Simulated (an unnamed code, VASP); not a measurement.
B3C2Br: VASP beside the unnamed code

Contents of INCAR:

```
SYSTEM = B3C2Br
PREC     = Accurate       ! precision mode
ENCUT    = 520            ! plane-wave cutoff, eV
EDIFF    = 1E-6           ! SCF threshold, eV
ISMEAR   = 0              ! smearing method
SIGMA    = 0.1            ! smearing width, eV
LREAL    = .False.        ! projectors in reciprocal space
LASPH    = .True.         ! aspherical terms in the spheres
NELM     = 150            ! most SCF steps
ALGO     = Fast           ! electronic algorithm
ISIF     = 2              ! what is computed and relaxed
LWAVE    = .False.        ! write WAVECAR
LCHARG   = .False.        ! write CHGCAR
ISPIN    = 2              ! spin polarisation
MAGMOM   = 0 0 0 1 1 0    ! initial moments
LORBIT   = 11             ! projections on sites
GGA      = PE             ! functional
NBANDS   = 25             ! bands
```

Contents of KPOINTS:

```
Automatic mesh
0
Gamma
  6 6 2
  0 0 0
```

The input POSCAR:

```
B3C2Br
1.0
    2.7360057003      0.0000000000      0.0000000000
   -1.3680028501      2.3694504413      0.0000000000
    0.0000000000      0.0000000000     10.9424724781
B C Br
3 2 1
Direct
    0.6666666667      0.3333333333      0.3585667477
    0.3333333333      0.6666666667      0.6414332523
    0.0000000000      0.0000000000      0.5000000000
    0.6666666667      0.3333333333      0.6367468666
    0.3333333333      0.6666666667      0.3632531334
    0.0000000000      0.0000000000      0.0000000000
```

Input for the unnamed code:

```yaml
crystal:
  lattice:
    - [2.7360057003, 0.0, 0.0]
    - [-1.3680028501, 2.3694504413, 0.0]
    - [0.0, 0.0, 10.9424724781]
  atoms:
    - { symbol: B, position: [0.6666666667, 0.3333333333, 0.3585667477] }
    - { symbol: B, position: [0.3333333333, 0.6666666667, 0.6414332523] }
    - { symbol: B, position: [0.0, 0.0, 0.5] }
    - { symbol: C, position: [0.6666666667, 0.3333333333, 0.6367468666], spin: 1.0 }
    - { symbol: C, position: [0.3333333333, 0.6666666667, 0.3632531334], spin: 1.0 }
    - { symbol: Br, position: [0.0, 0.0, 0.0] }
basis:
  ecutwfc: 420
kpoints:
  mp_grid: { grid: [6, 6, 2] }
hamiltonian:
  xc: pbe
scf:
  occupations: { method: gaussian, width: 0.1 }
  lower_state_search: "off"
output:
  forces: true
  stress: true
  eigenvalues: true
  populations: true
magnetization:
  spin_polarized: true
```

Change from the starting cell: species swapped into the Li3LaBi2 type (P-3m1, No. 164).

Alike in both runs: task single point; functional PBE; k mesh 6 × 6 × 2; occupations gaussian, width 0.1 eV; collinear spin.

```csv
,VASP,unnamed code
version,VASP 6.6.1,unnamed code
potentials or method,"VASP PAW PBE potentials, release 64 (B, C, Br)","scalar-relativistic, plane waves, PAW"
plane-wave cutoff (eV),520,420
valence electrons in the cell,24,24
```

The unnamed code gave:

```
gap on the k mesh at the Fermi level (eV)                     : none
pressure (GPa)                                                : 0.1
traceless stress, the component that is largest in VASP (GPa) : 0.25
rms of the force components (eV/Å)                            : 0.006
net moment per atom (μB)                                      : 0.00
```

Question: Estimate VASP's values.

Answer: gap on the k mesh at the Fermi level (eV): none; pressure (GPa): 0.2; traceless stress, the component that is largest in VASP (GPa): 0.15; rms of the force components (eV/Å): 0.006; net moment per atom (μB): 0.00.

Atom by atom the forces differ by 0.000 eV/Å (rms over components). A gap of «none» marks a metal or a gap that the smearing closes. The unnamed code's warnings: filled band counts differ across k points, seeded moment not kept.

The k mesh is coarse, so the values compare programs but aren't converged.

How long it took:

- unnamed code: 4.5 s of wall time on 1 thread of an Arm Neoverse V2, started by `dft run input.yaml --threads 1 --pin off --max-ram 2560MiB --backend cpu --events-out ev --progress --plain --runs-dir out`.

Each run was timed once on a shared host, so it is rough. A time includes anything else that the run computed. The unnamed code was a development build.
